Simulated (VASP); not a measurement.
# BeTe (R3m) in VASP: settings compared, part 2 of 2

VASP 6.6.1. The steps go on from the part before.

### Step 3. Single point, r2SCAN, non-collinear spin, zero start, spin-orbit coupling (epitaxial 111 strain +4.0%)

POSCAR

```
BeTe
1.0
   -0.1024682790      2.8393002915      2.8393002915
    2.8393002915     -0.1024682790      2.8393002915
    2.8393002915      2.8393002915     -0.1024682790
Be Te
1 1
Direct
   -0.0016838925     -0.0016838925     -0.0016838925
    0.2516838925      0.2516838925      0.2516838925
```

INCAR.step1

```
ALGO     = Normal         # electronic algorithm
EDIFF    = 1E-4           # SCF threshold, eV
ENCUT    = 520            # plane-wave cutoff, eV
GGA      = PE             # functional
GGA_COMPAT= F            
ISMEAR   = 0              # smearing method
LASPH    = T              # aspherical terms in the spheres
LCHARG   = F              # write CHGCAR
LREAL    = F              # projectors in reciprocal space
LSORBIT  = T              # spin-orbit coupling
LWAVE    = T              # write WAVECAR
MAGMOM   = 0 0 0 0 0 0    # initial moments
NBANDS   = 20             # bands
NELM     = 150            # most SCF steps
PREC     = Accurate       # precision mode
SIGMA    = 0.01           # smearing width, eV
```

INCAR.step2

```
ALGO     = Normal         # electronic algorithm
EDIFF    = 1E-7           # SCF threshold, eV
ENCUT    = 520            # plane-wave cutoff, eV
GGA_COMPAT= F            
ISIF     = 2              # what is computed and relaxed
ISMEAR   = 0              # smearing method
ISTART   = 1            
LASPH    = T              # aspherical terms in the spheres
LCHARG   = F              # write CHGCAR
LMIXTAU  = T            
LORBIT   = 11             # projections on sites
LORBMOM  = T            
LREAL    = F              # projectors in reciprocal space
LSORBIT  = T              # spin-orbit coupling
LWAVE    = F              # write WAVECAR
MAGMOM   = 0 0 0 0 0 0    # initial moments
METAGGA  = R2SCAN         # meta-GGA
NBANDS   = 20             # bands
NELM     = 150            # most SCF steps
PREC     = Accurate       # precision mode
SIGMA    = 0.01           # smearing width, eV
```

KPOINTS

```
k-points
0
Gamma
  8 8 8
```

Potentials or basis: VASP PAW PBE potentials, release 64 (Be, Te).

Started as:

```console
$ cat potpaw_PBE.64/Be/POTCAR potpaw_PBE.64/Te/POTCAR > POTCAR
$ cp INCAR.step1 INCAR
$ mpirun -np 1 vasp_ncl > vasp.out
$ cp INCAR.step2 INCAR
$ mpirun -np 1 vasp_ncl > vasp.out
```

OUTCAR:

```text
EDIFF = 1E-7
   ENCUT = 520
   ISIF = 2
   ISMEAR = 0
   ISTART = 1
   LASPH = T
   LORBIT = 11
   LREAL = F
   LSORBIT = T
   METAGGA = R2SCAN
   NELM = 150
   PREC = Accurate

 ion  position               nearest neighbor table
   1  0.998  0.998  0.998-   2 2.45   2 2.52   2 2.52   2 2.52
   2  0.252  0.252  0.252-   1 2.45   1 2.52   1 2.52   1 2.52

  LATTYP: Found a trigonal (rhomboedric) cell.
 ALAT       =     4.0166842095
 COS(alpha) =     0.4636088182

  Lattice vectors:

 A1 = (  -0.1024682790,   2.8393002915,   2.8393002915)
 A2 = (   2.8393002915,  -0.1024682790,   2.8393002915)
 A3 = (   2.8393002915,   2.8393002915,  -0.1024682790)

Analysis of symmetry for initial positions (statically):
=====================================================================
 Subroutine PRICEL returns:
 Original cell was already a primitive cell.

 Routine SETGRP: Setting up the symmetry group for a
 trigonal (rhombohedral) supercell.

 Subroutine GETGRP returns: Found  6 space group operations
 (whereof  6 operations were pure point group operations)
 out of a pool of 12 trial point group operations.

The static configuration has the point symmetry C_3v.

Analysis of symmetry for dynamics (positions and initial velocities):
=====================================================================
 Subroutine PRICEL returns:
 Original cell was already a primitive cell.

 Routine SETGRP: Setting up the symmetry group for a
 trigonal (rhombohedral) supercell.

 Subroutine GETGRP returns: Found  6 space group operations
 (whereof  6 operations were pure point group operations)
 out of a pool of 12 trial point group operations.

The dynamic configuration has the point symmetry C_3v.

Analysis of structural, dynamic, and magnetic symmetry:
=====================================================================
 Subroutine PRICEL returns:
 Original cell was already a primitive cell.

 Routine SETGRP: Setting up the symmetry group for a
 trigonal (rhombohedral) supercell.

 Subroutine GETGRP returns: Found  6 space group operations
 (whereof  6 operations were pure point group operations)
 out of a pool of 12 trial point group operations.

The overall configuration has the point symmetry C_3v.

 Subroutine INISYM returns: Found  6 space group operations
 (whereof  6 operations are pure point group operations),
 and found     1 'primitive' translations

----------------------------------------------------------------------------------------

                                     Primitive cell

  volume of cell :      48.2559

  direct lattice vectors                    reciprocal lattice vectors
    -0.102468279  2.839300291  2.839300291    -0.166842454  0.173089114  0.173089114
     2.839300291 -0.102468279  2.839300291     0.173089114 -0.166842454  0.173089114
     2.839300291  2.839300291 -0.102468279     0.173089114  0.173089114 -0.166842454

[... 697 lines left out ...]

  FORCE on cell =-STRESS in cart. coord.  units (eV):
  Direction    XX          YY          ZZ          XY          YZ          ZX
  --------------------------------------------------------------------------------------
  -------------------------------------------------------------------------------------
  Total       -0.9321224     -0.9321224     -0.9321224      0.4904970      0.4904970      0.4904970
  in kB      -30.9480619    -30.9480619    -30.9480619     16.2853406     16.2853406     16.2853406
  external PRESSURE =     -30.9480619 kB  Pullay stress =       0.0000000 kB

 VOLUME and BASIS-vectors are now :
 -----------------------------------------------------------------------------
  energy-cutoff  :      520.00
  volume of cell :       48.26
      direct lattice vectors                 reciprocal lattice vectors
    -0.102468279  2.839300291  2.839300291    -0.166842454  0.173089114  0.173089114
     2.839300291 -0.102468279  2.839300291     0.173089114 -0.166842454  0.173089114
     2.839300291  2.839300291 -0.102468279     0.173089114  0.173089114 -0.166842454

 POSITION                                       TOTAL-FORCE (eV/Angst)
 -----------------------------------------------------------------------------------
      5.56674      5.56674      5.56674        -0.005561     -0.005561     -0.005561
      1.40342      1.40342      1.40342         0.005561      0.005561      0.005561
 -----------------------------------------------------------------------------------
    total drift:                               -0.000110     -0.000110     -0.000110

  FREE ENERGIE OF THE ION-ELECTRON SYSTEM (eV)
  ---------------------------------------------------
  free  energy   TOTEN  =       -30.7093655514 eV

  energy  without entropy=      -30.7093655514  energy(sigma->0) =      -30.70936555

 orbital moment (x)

 # of ion     p       d       tot
 ----------------------------------------
  1         0.000   0.000   0.000
  2         0.000   0.000   0.000
 ----------------------------------------
            0.000   0.000   0.000

 orbital moment (y)

 # of ion     p       d       tot
 ----------------------------------------
  1        -0.000   0.000  -0.000
  2        -0.000  -0.000  -0.000
 ----------------------------------------
           -0.000  -0.000  -0.000

 orbital moment (z)

 # of ion     p       d       tot
 ----------------------------------------
  1        -0.000   0.000  -0.000
  2         0.000   0.000   0.000
 ----------------------------------------
           -0.000   0.000  -0.000

 Spin-Orbit-Coupling matrix elements

 Ion:    1  E_soc:     -0.0000079
 l=   1
     0.0000000    -0.0000013    -0.0000013
    -0.0000013     0.0000000    -0.0000013
    -0.0000013    -0.0000013     0.0000000
 l=   2
     0.0000000     0.0000000     0.0000000     0.0000000     0.0000000
     0.0000000     0.0000000     0.0000000     0.0000000     0.0000000
     0.0000000     0.0000000     0.0000000     0.0000000     0.0000000
     0.0000000     0.0000000     0.0000000     0.0000000     0.0000000
     0.0000000     0.0000000     0.0000000     0.0000000     0.0000000
 l=   3
     0.0000000     0.0000000     0.0000000     0.0000000     0.0000000     0.0000000     0.0000000
     0.0000000     0.0000000     0.0000000     0.0000000     0.0000000     0.0000000     0.0000000
     0.0000000     0.0000000     0.0000000     0.0000000     0.0000000     0.0000000     0.0000000
     0.0000000     0.0000000     0.0000000     0.0000000     0.0000000     0.0000000     0.0000000
     0.0000000     0.0000000     0.0000000     0.0000000     0.0000000     0.0000000     0.0000000
     0.0000000     0.0000000     0.0000000     0.0000000     0.0000000     0.0000000     0.0000000
     0.0000000     0.0000000     0.0000000     0.0000000     0.0000000     0.0000000     0.0000000

 Ion:    2  E_soc:     -0.1638974
 l=   1
     0.0000000    -0.0272085    -0.0272085
    -0.0272085     0.0000000    -0.0272085
    -0.0272085    -0.0272085     0.0000000
 l=   2
     0.0000000    -0.0000487     0.0000000    -0.0000487    -0.0000590
    -0.0000487     0.0000000    -0.0000443    -0.0000487    -0.0000148
     0.0000000    -0.0000443     0.0000000    -0.0000443     0.0000000
    -0.0000487    -0.0000487    -0.0000443     0.0000000    -0.0000148
    -0.0000590    -0.0000148     0.0000000    -0.0000148     0.0000000
 l=   3
     0.0000000     0.0000000     0.0000000     0.0000000     0.0000000     0.0000000     0.0000000
     0.0000000     0.0000000     0.0000000     0.0000000     0.0000000     0.0000000     0.0000000
     0.0000000     0.0000000     0.0000000     0.0000000     0.0000000     0.0000000     0.0000000
     0.0000000     0.0000000     0.0000000     0.0000000     0.0000000     0.0000000     0.0000000
     0.0000000     0.0000000     0.0000000     0.0000000     0.0000000     0.0000000     0.0000000
     0.0000000     0.0000000     0.0000000     0.0000000     0.0000000     0.0000000     0.0000000
     0.0000000     0.0000000     0.0000000     0.0000000     0.0000000     0.0000000     0.0000000

 total charge

# of ion       s       p       d       tot
------------------------------------------
    1        0.352   0.495   0.000   0.846
    2        1.337   2.155   0.028   3.521
--------------------------------------------------
tot          1.689   2.649   0.028   4.367

 magnetization (x)

# of ion       s       p       d       tot
------------------------------------------
    1       -0.000   0.000   0.000  -0.000
    2       -0.000   0.000   0.000   0.000
--------------------------------------------------
tot         -0.000   0.000   0.000   0.000

 magnetization (y)

# of ion       s       p       d       tot
------------------------------------------
    1        0.000   0.000   0.000   0.000
    2       -0.000   0.000  -0.000  -0.000
--------------------------------------------------
tot         -0.000   0.000  -0.000  -0.000

 magnetization (z)

# of ion       s       p       d       tot
------------------------------------------
    1       -0.000   0.000   0.000   0.000
    2        0.000   0.000   0.000   0.000
--------------------------------------------------
tot         -0.000   0.000   0.000   0.000
```

Wall time 16 min (1 thread of Intel Xeon Platinum 8488C (Sapphire Rapids), shared host); peak memory 0.43 GiB.

What came out:

| Property | Result |
| --- | --- |
| Free energy | -30.7094 eV |
| Pressure | -3.1 GPa |
| Largest force | 0.010 eV/Å |
| Net moment | 0.00 μB per cell |
| Valence electrons inside the program's atomic spheres | Be 0.85; Te 3.52 |

Forces in eV/Å, atoms in the order of the input:
```
Be  -0.006 -0.006 -0.006
Te   0.006  0.006  0.006
```

Moments on the atoms (μB; x, y, z):
```
Be  0.00 0.00 0.00
Te  0.00 0.00 0.00
```

Caveat: the cell differs from its parent crystal (epitaxial 111 strain +4.0%); the cell stands under tension; the PAW data sets were made with another functional, which shifts forces and pressure a little.
